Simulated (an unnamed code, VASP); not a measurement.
**MgB2Te4 in VASP and in the unnamed code**

```
Mg B Te
1.0
    -2.29675    5.31393    4.89162
     2.29675   -5.31393    4.89162
     2.29675    5.31393   -4.89162
Mg B Te
1 2 4
Direct
  0.50000 0.00000 0.50000
  0.13157 0.50000 0.63157
  0.86843 0.50000 0.36843
  0.33319 0.50000 0.83319
  0.66681 0.50000 0.16681
  0.82690 0.32690 0.50000
  0.17310 0.67310 0.50000
```

Alike in both runs: functional PBE; k mesh 4 × 4 × 4; occupations gaussian, width 0.1 eV; no spin polarisation.

The unnamed code relaxed the structure, and its values are those at the end. VASP's run is a single point on that final structure, the one shown.

```csv
,VASP,unnamed code
version,VASP 6.6.1,unnamed code
potentials or method,"VASP PAW PBE potentials, release 64 (Mg, B, Te)","scalar-relativistic, plane waves, PAW"
plane-wave cutoff (eV),520,420
valence electrons in the cell,32,80
```

```csv
,VASP,unnamed code,unnamed code less VASP
gap on the k mesh at the Fermi level (eV),0.19,0.20,+0.009
least direct gap on the mesh (eV),0.38,0.39,+0.006
pressure (GPa),0.1,0.0,-0.09
rms of the force components (eV/Å),0.026,0.004,-0.0217
```

With one functional, cell and mesh, what is left measures potentials, basis and numerics. VASP's potentials hold 32 valence electrons a cell and the unnamed code's 80, so a difference there can come from the potentials and not from the codes.

Spin-orbit coupling is off throughout.

Time and hardware:

|  | VASP | unnamed code |
| --- | --- | --- |
| wall time | not given | 149 s |
| run on | 1 core | 1 thread |
| processor | Intel Xeon Platinum 8488C (Sapphire Rapids) | Intel Xeon at 2.8 GHz (Skylake/Cascade Lake) |
| launch command | `mpirun -np 1 vasp_std > vasp.out` | `dft run input.yaml --threads 1 --pin off --max-ram 2560MiB --backend cpu --events-out ev --progress --plain --runs-dir out` |

Each time is that of a single run on a host shared with other jobs, which can slow it. The unnamed code's time covers its whole relaxation, of 18 steps. The unnamed code was a development build.
